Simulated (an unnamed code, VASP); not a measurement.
Si3N4 in VASP and in the unnamed code

```
Si N
1.0
     0.00000    3.89372    3.89372
     3.89372    0.00000    3.89372
     3.89372    3.89372    0.00000
Si N
6 8
Direct
  0.62500 0.62500 0.12500
  0.62500 0.12500 0.62500
  0.12500 0.62500 0.62500
  0.62500 0.62500 0.62500
  0.25000 0.25000 0.25000
  0.00000 0.00000 0.00000
  0.86756 0.86756 0.86756
  0.85269 0.38244 0.38244
  0.38244 0.38244 0.85269
  0.38244 0.85269 0.38244
  0.86756 0.86756 0.39731
  0.86756 0.39731 0.86756
  0.38244 0.38244 0.38244
  0.39731 0.86756 0.86756
```

Alike in both runs: task relaxation of cell and atoms; functional LDA; k mesh 4 × 4 × 4; occupations gaussian, width 0.1 eV; no spin polarisation.

|  | VASP | unnamed code |
| --- | --- | --- |
| version | VASP 6.6.1 | unnamed code |
| potentials or method | VASP PAW LDA potentials, release 64 (Si, N), cutoff 600 eV | scalar-relativistic, plane waves, PAW |
| valence electrons in the cell | 64 | 64 |

The unnamed code gave:

- gap on the k mesh at the Fermi level, each at its own relaxed structure (eV): 3.40
- relaxed volume (Å³/atom): 8.11
- relaxed cell length with the largest relative difference (Å): 5.436

**Question.** What did VASP give for the same quantities?

**Answer.** gap on the k mesh at the Fermi level, each at its own relaxed structure (eV): 3.37; relaxed volume (Å³/atom): 8.14; relaxed cell length with the largest relative difference (Å): 5.441.

LDA's correlation is that of Perdew and Zunger in VASP and of Perdew and Wang (1992) in the unnamed code.

Run times:

|  | VASP | unnamed code |
| --- | --- | --- |
| wall time | not given | 3.5 s |
| run on | 1 core | 8 threads |
| processor | Intel Xeon Platinum 8488C (Sapphire Rapids) | Intel Xeon Platinum 8175M (Skylake/Cascade Lake) |
| launch command | `mpirun -np 1 vasp_std > vasp.out` | `dft run input.yaml --threads 8 --pin off --max-ram 22528MiB --backend cpu --events-out ev --progress --plain --runs-dir out` |

Each run was timed once on a host shared with other jobs, which can slow it. The unnamed code's time covers its whole relaxation, of 4 steps. The unnamed code was a development build.
